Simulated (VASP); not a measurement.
# NaCl (Fm-3m) in VASP: a series of runs, part 2 of 2

VASP 6.6.1.

### 4 Single point, PBEsol+D3(BJ)

File INCAR:

```
SYSTEM = NaCl
PREC     = Accurate       ! precision mode
ENCUT    = 500            ! plane-wave cutoff, eV
EDIFF    = 1E-6           ! SCF threshold, eV
ISMEAR   = 0              ! smearing method
SIGMA    = 0.02           ! smearing width, eV
LREAL    = .FALSE.        ! projectors in reciprocal space
LASPH    = .TRUE.         ! aspherical terms in the spheres
NELM     = 120            ! most SCF steps
ALGO     = Normal         ! electronic algorithm
ISIF     = 2              ! what is computed and relaxed
LWAVE    = .FALSE.        ! write WAVECAR
LCHARG   = .FALSE.        ! write CHGCAR
GGA      = PS             ! functional
IVDW     = 12             ! dispersion correction
NBANDS   = 14             ! bands
GGA_COMPAT= .FALSE.
```

File KPOINTS:

```
Automatic mesh
0
G
  8 8 8
  0 0 0
```

File POSCAR:

```
NaCl
1.0
    0.0000000000      2.4106486504      2.4106486504
    2.4106486504      0.0000000000      2.4106486504
    2.4106486504      2.4106486504      0.0000000000
Na Cl
1 1
Direct
    0.0000000000      0.0000000000      0.0000000000
    0.5000000000      0.5000000000      0.5000000000
```

Potentials or basis: VASP PAW PBE potentials, release 64 (Na_pv, Cl).

Launch:

```console
cat potpaw_PBE.64/Na_pv/POTCAR potpaw_PBE.64/Cl/POTCAR > POTCAR
mpirun -np 1 vasp_std > vasp.out
```

OUTCAR:

```text
SYSTEM = NaCl
   PREC = Accurate
   ENCUT = 500
   EDIFF = 1E-6
   ISMEAR = 0
   LREAL = .FALSE.
   LASPH = .TRUE.
   NELM = 120
   ISIF = 2
   GGA = PS
   IVDW = 12
 IVDW          = 12

 ion  position               nearest neighbor table
   1  0.000  0.000  0.000-   2 2.41   2 2.41   2 2.41   2 2.41   2 2.41   2 2.41
   2  0.500  0.500  0.500-   1 2.41   1 2.41   1 2.41   1 2.41   1 2.41   1 2.41

  LATTYP: Found a face centered cubic cell.
 ALAT       =     4.8212973008

  Lattice vectors:

 A1 = (   0.0000000000,   2.4106486504,   2.4106486504)
 A2 = (   2.4106486504,   0.0000000000,   2.4106486504)
 A3 = (   2.4106486504,   2.4106486504,   0.0000000000)

Analysis of symmetry for initial positions (statically):
=====================================================================
 Subroutine PRICEL returns:
 Original cell was already a primitive cell.

 Routine SETGRP: Setting up the symmetry group for a
 face centered cubic supercell.

 Subroutine GETGRP returns: Found 48 space group operations
 (whereof 48 operations were pure point group operations)
 out of a pool of 48 trial point group operations.

The static configuration has the point symmetry O_h .

Analysis of symmetry for dynamics (positions and initial velocities):
=====================================================================
 Subroutine PRICEL returns:
 Original cell was already a primitive cell.

 Routine SETGRP: Setting up the symmetry group for a
 face centered cubic supercell.

 Subroutine GETGRP returns: Found 48 space group operations
 (whereof 48 operations were pure point group operations)
 out of a pool of 48 trial point group operations.

The dynamic configuration has the point symmetry O_h .

 Subroutine INISYM returns: Found 48 space group operations
 (whereof 48 operations are pure point group operations),
 and found     1 'primitive' translations

----------------------------------------------------------------------------------------

                                     Primitive cell

  volume of cell :      28.0177

  direct lattice vectors                    reciprocal lattice vectors
[... 121 lines left out ...]
  volume of cell :       28.02
 maximum number of plane-waves:       725
 NGX is ok and might be reduce to    28

 number of electron      13.9999997 magnetization

 Free energy of the ion-electron system (eV)
  ---------------------------------------------------
  ext. energy  EPLUGINS =         0.00000000
  ---------------------------------------------------
  free energy    TOTEN  =        -5.88515952 eV

  energy without entropy =       -5.88515952  energy(sigma->0) =       -5.88515952

 E-fermi :   3.2056     XC(G=0): -10.5781

 val. band max:        3.0225106503   @ k =   0.0000   0.0000   0.0000
 cond. band min:       9.8459880755   @ k =   0.5000   0.5000   0.0000
 fundamental gap:      6.8234774252
 Fermi energy:         3.2056383588

 k-point     1 :       0.0000    0.0000    0.0000
  band No.  band energies     occupation
      1     -17.3467      2.00000
      2     -17.3467      2.00000
      3     -17.3467      2.00000
      4     -11.3435      2.00000
      5       3.0225      2.00000
      6       3.0225      2.00000
      7       3.0225      2.00000
      8      10.4696      0.00000
      9      14.0256      0.00000
     10      14.0256      0.00000
     11      14.0256      0.00000
     12      17.0279      0.00000
     13      17.0279      0.00000
     14      19.1493      0.00000
[... 377 lines left out ...]
      1     -17.5447      2.00000
      2     -17.4029      2.00000
      3     -17.3746      2.00000
      4      -9.9889      2.00000
      5      -0.4201      2.00000
      6       1.2951      2.00000
      7       2.0279      2.00000
      8      12.1410      0.00000
      9      13.5211      0.00000
     10      15.6927      0.00000
     11      16.2038      0.00000
     12      19.5751      0.00000
     13      22.0814      0.00000
     14      22.8769      0.00000

 [... further k-points ...]

------------------------ aborting loop because EDIFF is reached ----------------------------------------

 Edisp (eV)   -0.62228

 E8    (eV) :    -0.4009

  FORCE on cell =-STRESS in cart. coord.  units (eV):
  Direction    XX          YY          ZZ          XY          YZ          ZX
  --------------------------------------------------------------------------------------
  -------------------------------------------------------------------------------------
  Total       5.33380     5.33380     5.33380     0.00000     0.00000    -0.00000
  in kB     305.01119   305.01119   305.01119     0.00000     0.00000    -0.00000
  external pressure =      305.01 kB  Pullay stress =        0.00 kB

 VOLUME and BASIS-vectors are now :
 -----------------------------------------------------------------------------
  energy-cutoff  :      500.00
  volume of cell :       28.02
      direct lattice vectors                 reciprocal lattice vectors
     0.000000000  2.410648650  2.410648650    -0.207413055  0.207413055  0.207413055
     2.410648650  0.000000000  2.410648650     0.207413055 -0.207413055  0.207413055
     2.410648650  2.410648650  0.000000000     0.207413055  0.207413055 -0.207413055

 POSITION                                       TOTAL-FORCE (eV/Angst)
 -----------------------------------------------------------------------------------
      0.00000      0.00000      0.00000        -0.000000     -0.000000     -0.000000
      2.41065      2.41065      2.41065         0.000000      0.000000      0.000000
 -----------------------------------------------------------------------------------
    total drift:                                0.000000      0.000000      0.000000

  FREE ENERGIE OF THE ION-ELECTRON SYSTEM (eV)
  ---------------------------------------------------
  free  energy   TOTEN  =        -6.5074434307 eV

  energy  without entropy=       -6.5074434307  energy(sigma->0) =       -6.50744343
```

stdout:

```text
POSCAR found type information on POSCAR NaCl
 POSCAR found :  2 types and       2 ions
 scaLAPACK will be used
 -----------------------------------------------------------------------------
|                                                                             |
|                                                                             |
|     You enforced a specific xc type in the INCAR file but a different       |
|     I HOPE YOU KNOW WHAT YOU ARE DOING!                                     |
|                                                                             |
 -----------------------------------------------------------------------------

 LDA part: xc-table for (Slater+PW92), standard interpolation
 POSCAR, INCAR and KPOINTS ok, starting setup
 FFT: planning ... GRIDC
 FFT: planning ... GRID_SOFT
 FFT: planning ... GRID
 WAVECAR not read
 entering main loop
```

It took 11 s on 1 thread of Intel Xeon 8481C, shared host; peak memory 0.16 GiB.

Results:

* Free energy: -6.5074 eV
* Pressure: 30.5 GPa
* Band gap on the k mesh: 6.82 eV (least direct gap 7.45 eV)
* Dispersion energy per atom: -0.311 eV

Caveat: the cell stands under pressure; the PAW data sets were made with another functional, which shifts forces and pressure a little.

### 5 Single point, PBEsol+D3(BJ)

This run uses another cell than the first one, of 15.43 Å³/atom.

File INCAR:

```
SYSTEM = NaCl
PREC = Accurate
ENCUT = 500
EDIFF = 1E-6
ISMEAR = 0
SIGMA = 0.02
LREAL = .False.
LASPH = .True.
NELM = 120
ALGO = Normal
ISIF = 2
LWAVE = .False.
LCHARG = .False.
GGA = PS
IVDW = 12
NBANDS = 14
GGA_COMPAT = .False.
```

File KPOINTS:

```
Automatic mesh
0
Gamma
  12 12 12
  0 0 0
```

File POSCAR:

```
NaCl
1.0
    0.0000000000      2.4896329083      2.4896329083
    2.4896329083      0.0000000000      2.4896329083
    2.4896329083      2.4896329083      0.0000000000
Na Cl
1 1
Direct
    0.0000000000      0.0000000000      0.0000000000
    0.5000000000      0.5000000000      0.5000000000
```

Launch:

```console
cat potpaw_PBE.64/Na_pv/POTCAR potpaw_PBE.64/Cl/POTCAR > POTCAR
mpirun -np 1 vasp_std > vasp.out
```

It took 22 s on 1 thread of Intel Xeon 8481C, shared host; peak memory 0.17 GiB.

Results (log left out):

```yaml
Free_energy: -6.9340 eV
Pressure: 18.3 GPa
Band_gap_on_the_k_mesh: 6.77 eV
Dispersion_energy_per_atom: -0.282 eV
```

Levels at points of the mesh, in eV from the valence-band top:
```
           k point  band 4  band 5  band 6  band 7  band 8  band 9  band 10  band 11
(0.00, 0.00, 0.00)  -13.89    0.00    0.00    0.00    6.77   11.09    11.09    11.09
(0.50, 0.00, 0.00)  -12.88   -3.46   -0.59   -0.59    7.58   11.60    11.60    13.80
(0.50, 0.50, 0.00)  -12.86   -2.97   -1.08   -1.08    7.16    8.41    14.14    16.52
```

Caveat: the cell stands under pressure; the PAW data sets were made with another functional, which shifts forces and pressure a little. A k mesh can miss the band edges.

### 6 The runs side by side

```tsv
task	cell	k mesh	gap on the mesh (eV)	pressure (GPa)
single point	a = 3.409 Å, angles 60.0°, 2 atoms	8 × 8 × 8	6.82	30.5
relaxation of cell and atoms	relaxed to 30 GPa from a = 3.409 Å, angles 60.0°, 2 atoms	8 × 8 × 8	6.84	30.0
single point	a = 3.521 Å, angles 60.0°, 2 atoms	12 × 12 × 12	6.77	18.3
```

Alike in all rows: level PBEsol+D3(BJ); potentials or basis VASP PAW PBE potentials, release 64 (Na_pv, Cl); no spin polarisation; cutoff (eV) 500; smearing gaussian 0.02 eV.

Caveats: the PAW data sets were made with another functional, which shifts forces and pressure a little; the cell stands under pressure (at least some runs); the cell is relaxed towards a set pressure, so the run minimises the enthalpy, not the energy (at least some runs).

Total energies depend on the potentials used, so only differences within one code and one set of settings carry meaning.
